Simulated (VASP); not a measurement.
# BN (F-43m) in VASP: further runs

BN is run at these levels: r2SCAN; tasks: relaxation of cell and atoms, single point.

Everything below comes from runs of VASP 6.6.1. Logs are shortened: lines on timing, memory, paths and dates and some standing lists are left out, and cuts for length are marked.

## (1) The cell of the first run

Symmetry: F-43m, No. 216, cubic system. Conventional cell: a = 3.615 Å, b = 3.615 Å, c = 3.615 Å, α = 90.00°, β = 90.00°, γ = 90.00°. Within 2.1 Å of B (site symmetry -43m) lie 4 N at 1.57 Å. Within 2.1 Å of N (site symmetry -43m) lie 4 B at 1.57 Å.

## (2) Relaxation of cell and atoms, r2SCAN, target pressure 51.9 GPa, at which the enthalpy is minimised

The input, POSCAR:

```
BN
1.0
    0.0000000000      1.8075000000      1.8075000000
    1.8075000000      0.0000000000      1.8075000000
    1.8075000000      1.8075000000      0.0000000000
B N
1 1
Direct
    0.0000000000      0.0000000000      0.0000000000
    0.2500000000      0.2500000000      0.2500000000
```

The input, INCAR.step1:

```
ALGO = Normal
EDIFF = 1E-5
EDIFFG = -0.005
ENCUT = 660
GGA = PE
GGA_COMPAT = False
IBRION = 2
ISIF = 3
ISMEAR = 0
LASPH = True
LCHARG = False
LREAL = False
LWAVE = True
NELM = 120
NELMIN = 4
NSW = 100
PREC = Accurate
SIGMA = 0.1
```

The input, INCAR.step2:

```
ALGO = Normal
EDIFF = 1E-7
EDIFFG = -0.05
ENCUT = 660
GGA_COMPAT = False
IBRION = 2
ISIF = 3
ISMEAR = 0
ISTART = 1
LASPH = True
LCHARG = False
LMIXTAU = True
LREAL = False
LWAVE = False
METAGGA = R2SCAN
NELM = 120
NELMIN = 4
NSW = 80
PREC = Accurate
PSTRESS = 519.0
SIGMA = 0.1
```

The input, KPOINTS:

```
k-points
0
Gamma
  10 10 10
```

Potentials or basis: VASP PAW PBE potentials, release 64 (B, N).

Started as:

```console
> cat potpaw_PBE.64/B/POTCAR potpaw_PBE.64/N/POTCAR > POTCAR
> cp INCAR.step1 INCAR
> mpirun -np 1 vasp_std > vasp.out
> cp INCAR.step2 INCAR
> mpirun -np 1 vasp_std > vasp.out
```

OUTCAR:

```text
EDIFF = 1E-7
   EDIFFG = -0.05
   ENCUT = 660
   IBRION = 2
   ISIF = 3
   ISMEAR = 0
   ISTART = 1
   LASPH = True
   LREAL = False
   METAGGA = R2SCAN
   NELM = 120
   NELMIN = 4
   NSW = 80
   PREC = Accurate
   PSTRESS = 519.0

 ion  position               nearest neighbor table
   1  0.000  0.000  0.000-   2 1.57   2 1.57   2 1.57   2 1.57
   2  0.250  0.250  0.250-   1 1.57   1 1.57   1 1.57   1 1.57

  LATTYP: Found a face centered cubic cell.
 ALAT       =     3.6150000000

  Lattice vectors:

 A1 = (   0.0000000000,   1.8075000000,   1.8075000000)
 A2 = (   1.8075000000,   0.0000000000,   1.8075000000)
 A3 = (   1.8075000000,   1.8075000000,   0.0000000000)

Analysis of symmetry for initial positions (statically):
=====================================================================
 Subroutine PRICEL returns:
 Original cell was already a primitive cell.

 Routine SETGRP: Setting up the symmetry group for a
 face centered cubic supercell.

 Subroutine GETGRP returns: Found 24 space group operations
 (whereof 24 operations were pure point group operations)
 out of a pool of 48 trial point group operations.

The static configuration has the point symmetry T_d .

Analysis of symmetry for dynamics (positions and initial velocities):
=====================================================================
 Subroutine PRICEL returns:
 Original cell was already a primitive cell.

 Routine SETGRP: Setting up the symmetry group for a
 face centered cubic supercell.

 Subroutine GETGRP returns: Found 24 space group operations
 (whereof 24 operations were pure point group operations)
 out of a pool of 48 trial point group operations.

The dynamic configuration has the point symmetry T_d .

 Subroutine INISYM returns: Found 24 space group operations
 (whereof 24 operations are pure point group operations),
 and found     1 'primitive' translations

----------------------------------------------------------------------------------------

                                     Primitive cell

  volume of cell :      11.8104

  direct lattice vectors                    reciprocal lattice vectors
     0.000000000  1.807500000  1.807500000    -0.276625173  0.276625173  0.276625173
     1.807500000  0.000000000  1.807500000     0.276625173 -0.276625173  0.276625173
     1.807500000  1.807500000  0.000000000     0.276625173  0.276625173 -0.276625173

  length of vectors
     2.556191014  2.556191014  2.556191014     0.479128854  0.479128854  0.479128854

  position of ions in fractional coordinates (direct lattice)
     0.000000000  0.000000000  0.000000000
     0.250000000  0.250000000  0.250000000

  ion indices of the primitive-cell ions
   primitive index   ion index
                 1           1
                 2           2

----------------------------------------------------------------------------------------

 KPOINTS: k-points

Automatic generation of k-mesh.
 Grid dimensions read from file:
 generate k-points for:   10   10   10

 Generating k-lattice:

  Cartesian coordinates                     Fractional coordinates (reciprocal lattice)
    -0.027662517  0.027662517  0.027662517     0.100000000  0.000000000  0.000000000
     0.027662517 -0.027662517  0.027662517     0.000000000  0.100000000  0.000000000
     0.027662517  0.027662517 -0.027662517     0.000000000  0.000000000  0.100000000

  Length of vectors
     0.047912885  0.047912885  0.047912885

  Shift w.r.t. Gamma in fractional coordinates (k-lattice)
     0.000000000  0.000000000  0.000000000

 Subroutine IBZKPT returns following result:
 ===========================================

 Found     47 irreducible k-points:

 Following reciprocal coordinates:
            Coordinates               Weight
  0.000000  0.000000  0.000000      1.000000
  0.100000  0.000000  0.000000      8.000000
  0.200000  0.000000  0.000000      8.000000
  0.300000  0.000000  0.000000      8.000000
  0.400000  0.000000  0.000000      8.000000
  0.500000  0.000000  0.000000      4.000000
[... 16 lines left out ...]
  0.300000  0.300000  0.000000      6.000000
  0.400000  0.300000  0.000000     24.000000
 [... further k-points ...]
   k-points           NKPTS =     47   k-points in BZ     NKDIM =     47   number of bands    NBANDS=      8
   number of dos      NEDOS =    301   number of ions     NIONS =      2
   total plane-waves  NPLWV =  13824
   dimension x,y,z NGX =    24 NGY =   24 NGZ =   24
   dimension x,y,z NGXF=    48 NGYF=   48 NGZF=   48
   ions per type =               1   1
   NGX,Y,Z   is equivalent  to a cutoff of  15.61, 15.61, 15.61 a.u.
   NGXF,Y,Z  is equivalent  to a cutoff of  31.22, 31.22, 31.22 a.u.
 SYSTEM =  unknown system
   PREC   = accura    normal or accurate (medium, high low for compatibility)
   ISTART =      1    job   : 0-new  1-cont  2-samecut
   ICHARG =      0    charge: 1-file 2-atom 10-const
   ISPIN  =      1    spin polarized calculation?
   LNONCOLLINEAR =      F non collinear calculations
   LSORBIT =      F    spin-orbit coupling
   LASPH  =      T    aspherical Exc in radial PAW
   ENCUT  =  660.0 eV  48.51 Ry    6.96 a.u.   5.35  5.35  5.35*2*pi/ulx,y,z
   NELM   =    120;   NELMIN=  4; NELMDL=  0     # of ELM steps
   EDIFF  = 0.1E-06   stopping-criterion for ELM
   LREAL  =      F    real-space projection
   EDIFFG = -.5E-01   stopping-criterion for IOM
   NSW    =     80    number of steps for IOM
   IBRION =      2    ionic relax: 0-MD 1-quasi-New 2-CG
   NFREE  =      1    steps in history (QN), initial steepest desc. (CG)
   ISIF   =      3    stress and relaxation
   ISYM   =      2    0-nonsym 1-usesym 2-fastsym
   POTIM  = 0.5000    time-step for ionic-motion
   TEBEG  =    0.0;   TEEND  =   0.0 temperature during run
   PSTRESS=  519.0 pullay stress
   NELECT =       8.0000    total number of electrons
   NUPDOWN=      -1.0000    fix difference up-down
   EMIN   =  10.00;   EMAX   =-10.00  energy-range for DOS
   EFERMI =   0.00;   METHOD = LEGACY
   ISMEAR =     0;   SIGMA  =   0.10  broadening in eV -4-tet -1-fermi 0-gaus
   EFERMI_NEDOS =   21; number of points for ismear=-14 and -15
   IALGO  =     38    algorithm
   IMIX   =      4    mixing-type and parameters
     AMIX     =   0.40;   BMIX     =  1.00
     AMIX_MAG =   1.60;   BMIX_MAG =  1.00
  volume/ion in A,a.u.               =       5.91        39.85
  Fermi-wavevector in a.u.,A,eV,Ry     =   1.437749  2.716952 28.124920  2.067123
  Thomas-Fermi vector in A             =   2.556793
   LORBIT       =      0    0 simple, 1 ext, 2 COOP (PROOUT), +10 PAW based schemes
   METAGGA = R2SCAN    functional components
   LHFCALC =     F    Hartree Fock is set to
   AEXX    =    0.0000 exact exchange contribution
   IVDW    =     0    specifies the selected vdW correction
   LEPSILON=     F    determine dielectric tensor
   LRPA    =     F    only Hartree local field effects (RPA)
 conjugate gradient relaxation of ions
 non-spin polarized calculation
 Gauss-broadening in eV      SIGMA  =   0.10
  energy-cutoff  :      660.00
  volume of cell :       11.81
 maximum number of plane-waves:       469
 NGX is ok and might be reduce to    24

--------------------------------------- Ionic step        1  -------------------------------------------

 number of electron       8.0000000 magnetization

 Free energy of the ion-electron system (eV)
  ---------------------------------------------------
  ext. energy  EPLUGINS =         0.00000000
  ---------------------------------------------------
  free energy    TOTEN  =       -19.17494694 eV

  energy without entropy =      -19.17494694  energy(sigma->0) =      -19.17494694

------------------------ aborting loop because EDIFF is reached ----------------------------------------

  FORCE on cell =-STRESS in cart. coord.  units (eV):
  Direction    XX          YY          ZZ          XY          YZ          ZX
  --------------------------------------------------------------------------------------
  -------------------------------------------------------------------------------------
  Total       -0.0398120     -0.0398120     -0.0398120      0.0000000      0.0000000     -0.0000000
  in kB       -5.4008165     -5.4008165     -5.4008165      0.0000000      0.0000000     -0.0000000
  external PRESSURE =    -524.4008165 kB  Pullay stress =     519.0000000 kB

 VOLUME and BASIS-vectors are now :
 -----------------------------------------------------------------------------
  energy-cutoff  :      660.00
  volume of cell :       11.81
      direct lattice vectors                 reciprocal lattice vectors
     0.000000000  1.807500000  1.807500000    -0.276625173  0.276625173  0.276625173
     1.807500000  0.000000000  1.807500000     0.276625173 -0.276625173  0.276625173
     1.807500000  1.807500000  0.000000000     0.276625173  0.276625173 -0.276625173
[... 8 lines left out ...]
  FREE ENERGIE OF THE ION-ELECTRON SYSTEM (eV)
  ---------------------------------------------------
  free  energy   TOTEN  =       -19.1749469422 eV

  energy  without entropy=      -19.1749469422  energy(sigma->0) =      -19.17494694

  enthalpy is  TOTEN    =       -15.3491519970 eV   P V=        3.8257949452

--------------------------------------- Ionic step        2  -------------------------------------------

 number of electron       8.0000000 magnetization

 E-fermi :  11.7151     XC(G=0): -15.2822

 val. band max:       11.3186329099   @ k =   0.0000   0.0000   0.0000
 cond. band min:      16.5961759876   @ k =   0.5000   0.5000   0.0000
 fundamental gap:      5.2775430777
 Fermi energy:        11.7150981688

 k-point     1 :       0.0000    0.0000    0.0000
  band No.  band energies     occupation
      1     -13.8013      2.00000
      2      11.3186      2.00000
      3      11.3186      2.00000
      4      11.3186      2.00000
      5      22.2835      0.00000
      6      22.2835      0.00000
      7      22.2835      0.00000
      8      27.8872      0.00000

 k-point     2 :       0.1000    0.0000    0.0000
  band No.  band energies     occupation
      1     -13.4878      2.00000
      2       9.6748      2.00000
      3      10.9569      2.00000
      4      10.9569      2.00000
      5      22.8374      0.00000
      6      22.8374      0.00000
      7      23.0821      0.00000
      8      28.5213      0.00000
[... 309 lines left out ...]
  FREE ENERGIE OF THE ION-ELECTRON SYSTEM (eV)
  ---------------------------------------------------
  free  energy   TOTEN  =       -19.0139682540 eV

  energy  without entropy=      -19.0139682540  energy(sigma->0) =      -19.01396825

  enthalpy is  TOTEN    =       -15.5667061001 eV   P V=        3.4472621539

--------------------------------------- Ionic step        4  -------------------------------------------

 number of electron       8.0000000 magnetization

 Free energy of the ion-electron system (eV)
  ---------------------------------------------------
  ext. energy  EPLUGINS =         0.00000000
  ---------------------------------------------------
  free energy    TOTEN  =       -18.99672048 eV

  energy without entropy =      -18.99672048  energy(sigma->0) =      -18.99672048

 E-fermi :   9.1637     XC(G=0): -14.2370

 val. band max:        8.6493200751   @ k =   0.0000   0.0000   0.0000
 cond. band min:      13.7518691957   @ k =   0.5000   0.5000   0.0000
 fundamental gap:      5.1025491206
 Fermi energy:         9.1636606039

 k-point     1 :       0.0000    0.0000    0.0000
  band No.  band energies     occupation
      1     -13.9685      2.00000
      2       8.6493      2.00000
      3       8.6493      2.00000
      4       8.6493      2.00000
      5      18.7126      0.00000
      6      18.7126      0.00000
      7      18.7126      0.00000
      8      21.6574      0.00000

 k-point     2 :       0.1000    0.0000    0.0000
  band No.  band energies     occupation
      1     -13.6942      2.00000
      2       7.2200      2.00000
      3       8.3540      2.00000
      4       8.3540      2.00000
      5      19.1667      0.00000
      6      19.1667      0.00000
      7      19.2034      0.00000
      8      22.3931      0.00000
[... 264 lines left out ...]
 POSITION                                       TOTAL-FORCE (eV/Angst)
 -----------------------------------------------------------------------------------
      1.74277      3.48555      1.74277        -0.000000      0.000000     -0.000000
      0.87139      0.87139      0.87139         0.000000      0.000000      0.000000
 -----------------------------------------------------------------------------------
    total drift:                                0.000000      0.000000      0.000000

  FREE ENERGIE OF THE ION-ELECTRON SYSTEM (eV)
  ---------------------------------------------------
  free  energy   TOTEN  =       -18.9967204805 eV

  energy  without entropy=      -18.9967204805  energy(sigma->0) =      -18.99672048

  enthalpy is  TOTEN    =       -15.5673835264 eV   P V=        3.4293369541

 reached required accuracy - stopping structural energy minimisation
```

It took 1.8 min on 1 thread of Intel Xeon 8481C, shared host; peak memory 0.14 GiB.

Results:

```yaml
Free_energy: -18.9967 eV
Relaxed_volume: 5.29 Å³/atom
Relaxed_cell: a = 2.465 Å, b = 2.465 Å, c = 2.465 Å, α = 60.00°, β = 60.00°, γ = 60.00°
Space_group_after_relaxing_to_0.1_Å: F-43m (No. 216)
Energy_change_on_relaxing_the_run_minimises_the_enthalpy: +89.1 meV/atom
Ionic_steps: 4
Pressure_after_relaxing: 51.4 GPa
Band_gap_on_the_k_mesh: 5.10 eV (least direct gap 10.06 eV)
```

Step by step:
| step | energy change (eV) | largest force (eV/Å) | pressure (GPa) | volume (Å³) |
| --- | --- | --- | --- | --- |
| 1 | 0.0000 | 0.0000 | -0.54 | 11.81 |
| 2 | 1.4394 | 0.0000 | 192.99 | 8.81 |
| 3 | 0.1610 | 0.0000 | 48.49 | 10.64 |
| 4 | 0.1782 | 0.0000 | 51.43 | 10.59 |

Final structure:
```
B N
1.0
     0.00000    1.74277    1.74277
     1.74277    0.00000    1.74277
     1.74277    1.74277    0.00000
B N
1 1
Direct
  0.00000 0.00000 0.00000
  0.25000 0.25000 0.25000
```

Caveat: the cell is relaxed towards a set pressure, so the run minimises the enthalpy, not the energy; the PAW data sets were made with another functional, which shifts forces and pressure a little.

## (3) Single point, r2SCAN

This run uses another cell than the first one, of 5.27 Å³/atom.

The input, POSCAR:

```
BN
1.0
    0.0000000000      1.7406211898      1.7406211898
    1.7406211898      0.0000000000      1.7406211898
    1.7406211898      1.7406211898      0.0000000000
B N
1 1
Direct
    0.0000000000      0.0000000000      0.0000000000
    0.2500000000      0.2500000000      0.2500000000
```

The input, INCAR.step1:

```
  ALGO = Normal
  EDIFF = 1E-5
  ENCUT = 660
  GGA = PE
  GGA_COMPAT = False
  ISMEAR = 0
  LASPH = True
  LCHARG = False
  LREAL = False
  LWAVE = True
  NBANDS = 11
  NELM = 120
  PREC = Accurate
  SIGMA = 0.1
```

The input, INCAR.step2:

```
  ALGO = Normal
  EDIFF = 1E-6
  ENCUT = 660
  GGA_COMPAT = False
  ISIF = 2
  ISMEAR = 0
  ISTART = 1
  LASPH = True
  LCHARG = False
  LMIXTAU = True
  LREAL = False
  LWAVE = False
  METAGGA = R2SCAN
  NBANDS = 11
  NELM = 120
  PREC = Accurate
  SIGMA = 0.1
```

KPOINTS is that of step 2.

Potentials or basis: VASP PAW PBE potentials, release 64 (B, N).

Started as:

```console
> cat potpaw_PBE.64/B/POTCAR potpaw_PBE.64/N/POTCAR > POTCAR
> cp INCAR.step1 INCAR
> mpirun -np 1 vasp_std > vasp.out
> cp INCAR.step2 INCAR
> mpirun -np 1 vasp_std > vasp.out
```

Wall time 47 s (1 thread of Intel Xeon 8481C, shared host); peak memory 0.13 GiB.

The run converged. Its results:

| Item | Value |
| --- | --- |
| Free energy | -18.9818 eV |
| Pressure | 53.5 GPa |
| Band gap on the k mesh | 5.11 eV (least direct gap 10.08 eV) |

Levels at points of the mesh, in eV from the valence-band top:
```tsv
k point	band 1	band 2	band 3	band 4	band 5	band 6	band 7	band 8	band 9
(0.00, 0.00, 0.00)	-22.66	0.00	0.00	0.00	10.08	10.08	10.08	13.08	28.43
(0.50, 0.00, 0.00)	-17.80	-12.20	-2.25	-2.25	12.10	12.10	12.37	17.64	26.71
(0.50, 0.50, 0.00)	-16.22	-10.12	-5.70	-5.70	5.11	10.48	21.14	21.14	24.35
```

Caveat: the cell stands under pressure; the PAW data sets were made with another functional, which shifts forces and pressure a little. A k mesh can miss the band edges.
